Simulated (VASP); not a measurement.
# Zr4Cl (R-3m) in VASP: single point with PBE

Aim: the single point of Zr4Cl with PBE.

Everything below comes from runs of VASP 6.6.1. Logs are shortened: lines on timing, memory, paths and dates and some standing lists are left out, and cuts for length are marked.

### Step 1. The cell of the first run

The structure is trigonal, space group R-3m (No. 166). The conventional cell has a = 5.691 Å, b = 5.691 Å, c = 15.266 Å, α = 90.00°, β = 90.00°, γ = 120.00°. Within 3.7 Å of Zr (site symmetry 2/m) lie 6 Zr at 2.85 to 3.03 Å and 2 Cl at 2.85 Å. Zr (site symmetry -3m) has 6 Zr at 3.03 Å and 6 Cl at 4.16 Å within 4.2 Å. Within 3.7 Å of Cl (site symmetry -3m) lie 6 Zr at 2.85 Å.

The cell was generated, and may not be a known phase.

### Step 2. Single point, PBE

INCAR reads:

```
SYSTEM = Zr4Cl
PREC = Accurate ; ENCUT = 500
EDIFF = 1E-6 ; ISMEAR = 0
SIGMA = 0.2 ; LREAL = .FALSE.
LASPH = .TRUE. ; NELM = 120
ALGO = Normal ; ISIF = 2
LWAVE = .FALSE. ; LCHARG = .FALSE.
GGA = PE ; NBANDS = 36
GGA_COMPAT = .FALSE.
```

KPOINTS reads:

```
Automatic mesh
0
G
  4 4 4
  0 0 0
```

POSCAR reads:

```
Zr4Cl
1.0
    2.8454325291      1.6428112366      5.0885411681
   -2.8454325291      1.6428112366      5.0885411681
    0.0000000000     -3.2856224732      5.0885411681
Zr Cl
4 1
Direct
    0.5000000000      0.5000000000      0.0000000000
    0.0000000000      0.5000000000      0.5000000000
    0.5000000000      0.0000000000      0.5000000000
    0.5000000000      0.5000000000      0.5000000000
    0.0000000000      0.0000000000      0.0000000000
```

Potentials or basis: VASP PAW PBE potentials, release 64 (Zr_sv, Cl).

Command:

```
$ cat potpaw_PBE.64/Zr_sv/POTCAR potpaw_PBE.64/Cl/POTCAR > POTCAR
$ mpirun -np 1 vasp_std > vasp.out
```

OUTCAR:

```text
SYSTEM = Zr4Cl
   PREC = Accurate
   ENCUT = 500
   EDIFF = 1E-6
   ISMEAR = 0
   LREAL = .FALSE.
   LASPH = .TRUE.
   NELM = 120
   ISIF = 2
   GGA = PE

 ion  position               nearest neighbor table
   1  0.500  0.500  0.000-   2 2.85   3 2.85   3 2.85   2 2.85   5 2.85   5 2.85   4 3.03   4 3.03

   2  0.000  0.500  0.500-   1 2.85   5 2.85   5 2.85   1 2.85   3 2.85   3 2.85   4 3.03   4 3.03

   3  0.500  0.000  0.500-   1 2.85   5 2.85   1 2.85   5 2.85   2 2.85   2 2.85   4 3.03   4 3.03

   4  0.500  0.500  0.500-   1 3.03   1 3.03   3 3.03   2 3.03   3 3.03   2 3.03
   5  0.000  0.000  0.000-   2 2.85   3 2.85   2 2.85   3 2.85   1 2.85   1 2.85

  LATTYP: Found a trigonal (rhomboedric) cell.
 ALAT       =     6.0571087374
 COS(alpha) =     0.5586370849

  Lattice vectors:

 A1 = (   2.8454325291,   1.6428112366,   5.0885411681)
 A2 = (  -2.8454325291,   1.6428112366,   5.0885411681)
 A3 = (   0.0000000000,  -3.2856224732,   5.0885411681)

Analysis of symmetry for initial positions (statically):
=====================================================================
 Subroutine PRICEL returns:
 Original cell was already a primitive cell.

 Routine SETGRP: Setting up the symmetry group for a
 trigonal (rhombohedral) supercell.

 Subroutine GETGRP returns: Found 12 space group operations
 (whereof 12 operations were pure point group operations)
 out of a pool of 12 trial point group operations.

The static configuration has the point symmetry D_3d.

Analysis of symmetry for dynamics (positions and initial velocities):
=====================================================================
 Subroutine PRICEL returns:
 Original cell was already a primitive cell.

 Routine SETGRP: Setting up the symmetry group for a
 trigonal (rhombohedral) supercell.

 Subroutine GETGRP returns: Found 12 space group operations
 (whereof 12 operations were pure point group operations)
 out of a pool of 12 trial point group operations.

The dynamic configuration has the point symmetry D_3d.

 Subroutine INISYM returns: Found 12 space group operations
 (whereof 12 operations are pure point group operations),
 and found     1 'primitive' translations

----------------------------------------------------------------------------------------

                                     Primitive cell

  volume of cell :     142.7186

  direct lattice vectors                    reciprocal lattice vectors
     2.845432529  1.642811237  5.088541168     0.175720209  0.101452110  0.065506659
    -2.845432529  1.642811237  5.088541168    -0.175720209  0.101452110  0.065506659
     0.000000000 -3.285622473  5.088541168     0.000000000 -0.202904220  0.065506659

  length of vectors
     6.057108737  6.057108737  6.057108737     0.213216428  0.213216428  0.213216428

  position of ions in fractional coordinates (direct lattice)
     0.500000000  0.500000000  0.000000000
     0.000000000  0.500000000  0.500000000
     0.500000000  0.000000000  0.500000000
     0.500000000  0.500000000  0.500000000
     0.000000000  0.000000000  0.000000000

  ion indices of the primitive-cell ions
   primitive index   ion index
                 1           1
                 2           2
                 3           3
                 4           4
                 5           5

----------------------------------------------------------------------------------------

 KPOINTS: Automatic mesh

Automatic generation of k-mesh.
 Grid dimensions read from file:
 generate k-points for:    4    4    4

 Generating k-lattice:

  Cartesian coordinates                     Fractional coordinates (reciprocal lattice)
     0.043930052  0.025363028  0.016376665     0.250000000  0.000000000  0.000000000
    -0.043930052  0.025363028  0.016376665     0.000000000  0.250000000  0.000000000
     0.000000000 -0.050726055  0.016376665     0.000000000  0.000000000  0.250000000

  Length of vectors
     0.053304107  0.053304107  0.053304107

  Shift w.r.t. Gamma in fractional coordinates (k-lattice)
     0.000000000  0.000000000  0.000000000

 Subroutine IBZKPT returns following result:
 ===========================================

 Found     13 irreducible k-points:

 Following reciprocal coordinates:
            Coordinates               Weight
  0.000000  0.000000  0.000000      1.000000
  0.250000 -0.000000 -0.000000      6.000000
  0.500000 -0.000000 -0.000000      3.000000
  0.250000  0.250000  0.000000      6.000000
  0.500000  0.250000 -0.000000     12.000000
 -0.250000  0.250000  0.000000      6.000000
  0.500000  0.500000  0.000000      3.000000
  0.250000  0.250000  0.250000      2.000000
  0.500000  0.250000  0.250000      6.000000
 -0.250000  0.250000  0.250000      6.000000
  0.500000  0.500000  0.250000      6.000000
 -0.250000  0.500000  0.250000      6.000000
  0.500000  0.500000  0.500000      1.000000
   k-points           NKPTS =     13   k-points in BZ     NKDIM =     13   number of bands    NBANDS=     36
   number of dos      NEDOS =    301   number of ions     NIONS =      5
   total plane-waves  NPLWV = 110592
   dimension x,y,z NGX =    48 NGY =   48 NGZ =   48
   dimension x,y,z NGXF=    96 NGYF=   96 NGZF=   96
   ions per type =               4   1
   NGX,Y,Z   is equivalent  to a cutoff of  13.17, 13.17, 13.17 a.u.
   NGXF,Y,Z  is equivalent  to a cutoff of  26.35, 26.35, 26.35 a.u.
 SYSTEM =  Zr4Cl
   PREC   = accura    normal or accurate (medium, high low for compatibility)
   ISTART =      0    job   : 0-new  1-cont  2-samecut
   ICHARG =      2    charge: 1-file 2-atom 10-const
   ISPIN  =      1    spin polarized calculation?
   LNONCOLLINEAR =      F non collinear calculations
   LSORBIT =      F    spin-orbit coupling
   LASPH  =      T    aspherical Exc in radial PAW
   ENCUT  =  500.0 eV  36.75 Ry    6.06 a.u.  11.04 11.04 11.04*2*pi/ulx,y,z
   NELM   =    120;   NELMIN=  2; NELMDL= -5     # of ELM steps
   EDIFF  = 0.1E-05   stopping-criterion for ELM
   LREAL  =      F    real-space projection
   EDIFFG = 0.1E-04   stopping-criterion for IOM
   NSW    =      0    number of steps for IOM
   IBRION =     -1    ionic relax: 0-MD 1-quasi-New 2-CG
   NFREE  =      0    steps in history (QN), initial steepest desc. (CG)
   ISIF   =      2    stress and relaxation
   ISYM   =      2    0-nonsym 1-usesym 2-fastsym
   POTIM  = 0.5000    time-step for ionic-motion
   TEBEG  =    0.0;   TEEND  =   0.0 temperature during run
   PSTRESS=    0.0 pullay stress
   NELECT =      55.0000    total number of electrons
   NUPDOWN=      -1.0000    fix difference up-down
   EMIN   =  10.00;   EMAX   =-10.00  energy-range for DOS
   EFERMI =   0.00;   METHOD = LEGACY
   ISMEAR =     0;   SIGMA  =   0.20  broadening in eV -4-tet -1-fermi 0-gaus
   EFERMI_NEDOS =   21; number of points for ismear=-14 and -15
   IALGO  =     38    algorithm
   IMIX   =      4    mixing-type and parameters
     AMIX     =   0.40;   BMIX     =  1.00
     AMIX_MAG =   1.60;   BMIX_MAG =  1.00
  volume/ion in A,a.u.               =      28.54       192.62
  Fermi-wavevector in a.u.,A,eV,Ry     =   1.191340  2.251305 19.310612  1.419290
  Thomas-Fermi vector in A             =   2.327403
   LORBIT       =      0    0 simple, 1 ext, 2 COOP (PROOUT), +10 PAW based schemes
   GGA     = PE    functional components
   LHFCALC =     F    Hartree Fock is set to
   AEXX    =    0.0000 exact exchange contribution
   IVDW    =     0    specifies the selected vdW correction
   LEPSILON=     F    determine dielectric tensor
   LRPA    =     F    only Hartree local field effects (RPA)
 non-spin polarized calculation
 Gauss-broadening in eV      SIGMA  =   0.20
  energy-cutoff  :      500.00
  volume of cell :      142.72
 maximum number of plane-waves:      3647
 NGX is ok and might be reduce to    48

 number of electron      55.0000000 magnetization

 Free energy of the ion-electron system (eV)
  ---------------------------------------------------
  ext. energy  EPLUGINS =         0.00000000
  ---------------------------------------------------
  free energy    TOTEN  =       -31.82399642 eV

  energy without entropy =      -31.68041678  energy(sigma->0) =      -31.75220660

 E-fermi :   5.8504     XC(G=0):  -9.4327

 val. band max:        5.8126398490   @ k =  -0.2500   0.2500   0.0000
 cond. band min:       5.8740023813   @ k =   0.5000   0.2500   0.2500
 fundamental gap:      0.0613625323
 Fermi energy:         5.8503597183

 k-point     1 :       0.0000    0.0000    0.0000
  band No.  band energies     occupation
      1     -43.0297      2.00000
      2     -42.8280      2.00000
      3     -42.5946      2.00000
      4     -42.5946      2.00000
      5     -21.9656      2.00000
      6     -21.4378      2.00000
[... 28 lines left out ...]
     35       9.0046      0.00000
     36       9.0414      0.00000

 k-point     2 :       0.2500   -0.0000   -0.0000
  band No.  band energies     occupation
      1     -43.0201      2.00000
      2     -42.8045      2.00000
      3     -42.6299      2.00000
      4     -42.5948      2.00000
      5     -21.8006      2.00000
      6     -21.3959      2.00000
[... 28 lines left out ...]
     35       8.8470      0.00000
     36       8.9649      0.00000

 k-point     3 :       0.5000   -0.0000   -0.0000
  band No.  band energies     occupation
      1     -43.0110      2.00000
      2     -42.7588      2.00000
      3     -42.6869      2.00000
      4     -42.5950      2.00000
      5     -21.6560      2.00000
      6     -21.2729      2.00000
[... 28 lines left out ...]
     35       8.3475      0.00000
     36       8.8931      0.00000
[... 313 lines left out ...]
 k-point    12 :      -0.2500    0.5000    0.2500
  band No.  band energies     occupation
      1     -43.0005      2.00000
      2     -42.7767      2.00000
      3     -42.6799      2.00000
      4     -42.5951      2.00000
      5     -21.4118      2.00000
      6     -21.3509      2.00000
[... 28 lines left out ...]
     35       7.8976      0.00000
     36       8.2593      0.00000

 k-point    13 :       0.5000    0.5000    0.5000
  band No.  band energies     occupation
      1     -42.9942      2.00000
      2     -42.8650      2.00000
      3     -42.5947      2.00000
      4     -42.5947      2.00000
      5     -21.8207      2.00000
      6     -21.4044      2.00000
[... 28 lines left out ...]
     35       7.3735      0.00000
     36       7.3735      0.00000

------------------------ aborting loop because EDIFF is reached ----------------------------------------

  FORCE on cell =-STRESS in cart. coord.  units (eV):
  Direction    XX          YY          ZZ          XY          YZ          ZX
  --------------------------------------------------------------------------------------
  -------------------------------------------------------------------------------------
  Total        0.7799123      0.7799123     -0.2887281      0.0000000     -0.0000000      0.0000000
  in kB        8.7553977      8.7553977     -3.2412988      0.0000000     -0.0000000      0.0000000
  external PRESSURE =       4.7564989 kB  Pullay stress =       0.0000000 kB

 VOLUME and BASIS-vectors are now :
 -----------------------------------------------------------------------------
  energy-cutoff  :      500.00
  volume of cell :      142.72
      direct lattice vectors                 reciprocal lattice vectors
     2.845432529  1.642811237  5.088541168     0.175720209  0.101452110  0.065506659
    -2.845432529  1.642811237  5.088541168    -0.175720209  0.101452110  0.065506659
     0.000000000 -3.285622473  5.088541168     0.000000000 -0.202904220  0.065506659

 POSITION                                       TOTAL-FORCE (eV/Angst)
 -----------------------------------------------------------------------------------
      0.00000      1.64281      5.08854         0.000000      0.000000     -0.000000
     -1.42272     -0.82141      5.08854         0.000000     -0.000000     -0.000000
      1.42272     -0.82141      5.08854         0.000000      0.000000      0.000000
      0.00000      0.00000      7.63281        -0.000000     -0.000000      0.000000
      0.00000      0.00000      0.00000         0.000000     -0.000000      0.000000
 -----------------------------------------------------------------------------------
    total drift:                                0.000000      0.000000     -0.000000

  FREE ENERGIE OF THE ION-ELECTRON SYSTEM (eV)
  ---------------------------------------------------
  free  energy   TOTEN  =       -31.8239964215 eV

  energy  without entropy=      -31.6804167824  energy(sigma->0) =      -31.75220660
```

It took 72 s on 1 thread of Intel Xeon (Emerald Rapids), shared host; peak memory 0.33 GiB.

What came out:

```yaml
Free_energy: -31.8240 eV
Pressure: 0.5 GPa
Band_gap_on_the_k_mesh: zero (an odd number of electrons rules out a gap without spin polarisation)
```

Stress tensor (GPa, compression positive):
```
 0.88  0.00  0.00
 0.00  0.88  0.00
 0.00  0.00 -0.32
```

Levels at points of the mesh, in eV from the Fermi level:
```
           k point  band 25  band 26  band 27  band 28  band 29  band 30  band 31  band 32
(0.00, 0.00, 0.00)    -2.12    -1.18    -1.18    -0.51    -0.51     0.37     2.88     2.88
(0.50, 0.00, 0.00)    -0.63    -0.62     0.19     0.37     0.45     0.64     0.71     0.99
(0.50, 0.50, 0.00)    -0.34    -0.19    -0.08     0.13     0.70     0.84     0.93     0.98
(0.50, 0.50, 0.50)    -0.75    -0.41    -0.41    -0.05     0.48     0.54     0.93     0.93
```

The gap in the log of VASP goes by the Fermi energy; the results here count the filled bands.